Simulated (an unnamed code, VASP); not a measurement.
# MoS2: VASP beside the unnamed code

The input INCAR:

```
  PREC = Accurate
  ENCUT = 400
  EDIFF = 1E-6
  ISMEAR = 0
  SIGMA = 0.05
  LREAL = False
  LASPH = True
  NELM = 120
  ALGO = Normal
  ISIF = 2
  LWAVE = False
  LCHARG = True
  LDIPOL = True
  IDIPOL = 3
  DIPOL = 0.5 0.5 0.401
  GGA = PE
  IVDW = 12
  LELF = True
  LVHAR = True
  LVACPOTAV = True
  NBANDS = 35
  GGA_COMPAT = False
  NELMDL = -8
```

The input KPOINTS:

```
Automatic mesh
0
Gamma
  9 9 1
```

Contents of POSCAR:

```
MoS2
1.0
    3.1540350539      0.0000000000      0.0000000000
   -1.5770175269      2.7314744811      0.0000000000
    0.0000000000      0.0000000000     23.7698275840
Mo S
2 4
Direct
    0.0000000000      0.0000000000      0.2552587676
    0.0000000000      0.5000000000      0.5465908679
    0.3333333333      0.6666666667      0.3212019004
    0.3333333333      0.6666666667      0.1893156349
    0.3333333333      1.1666666667      0.6125340006
    0.3333333333      1.1666666667      0.4806477351
```

Input for the unnamed code:

```yaml
crystal:
  lattice:
    - [3.1540350539, 0.0, 0.0]
    - [-1.5770175269, 2.7314744811, 0.0]
    - [0.0, 0.0, 23.769827584]
  atoms:
    - { symbol: Mo, position: [0.0, 0.0, 0.2552587676] }
    - { symbol: S, position: [0.3333333333, 0.6666666667, 0.3212019004] }
    - { symbol: S, position: [0.3333333333, 0.6666666667, 0.1893156349] }
    - { symbol: Mo, position: [0.0, 0.5, 0.5465908679] }
    - { symbol: S, position: [0.3333333333, 1.1666666667, 0.6125340006] }
    - { symbol: S, position: [0.3333333333, 1.1666666667, 0.4806477351] }
basis:
  ecutwfc: 420
kpoints:
  mp_grid: { grid: [9, 9, 1] }
hamiltonian:
  xc: pbe
  pseudopotentials: { kind: paw, paw: { folder: soft_1 } }
  dispersion: d3bj
scf:
  occupations: { method: gaussian, width: 0.05 }
output:
  forces: true
  eigenvalues: true
efield:
  axis: 3
  dipole_correction: true
  ramp_width: 0.04
```

Alike in both runs: task single point; functional PBE; dispersion D3(BJ); k mesh 9 × 9 × 1; occupations gaussian, width 0.05 eV; no spin polarisation.

|  | VASP | unnamed code |
| --- | --- | --- |
| version | VASP 6.6.1 | unnamed code |
| potentials or method | VASP PAW PBE potentials, release 64 (Mo_sv, S), cutoff 400 eV | scalar-relativistic, plane waves, PAW |
| valence electrons in the cell | 52 | 52 |

|  | VASP | unnamed code | unnamed code less VASP |
| --- | --- | --- | --- |
| gap on the k mesh at the Fermi level (eV) | 1.67 | 1.65 | -0.013 |
| least direct gap on the mesh (eV) | 1.78 | 1.77 | -0.004 |
| rms of the force components (eV/Å) | 0.024 | 0.026 | +0.0024 |

How long it took:

- unnamed code: 21 s of wall time on 2 threads of an Arm Neoverse N1, started by `dft run input.yaml --threads 2 --pin off --max-ram 6144MiB --backend cpu --events-out ev --progress --plain --runs-dir out`.

Each time is that of a single run on a shared host, so it is rough. A time includes anything else that the run computed. The unnamed code was a development build.
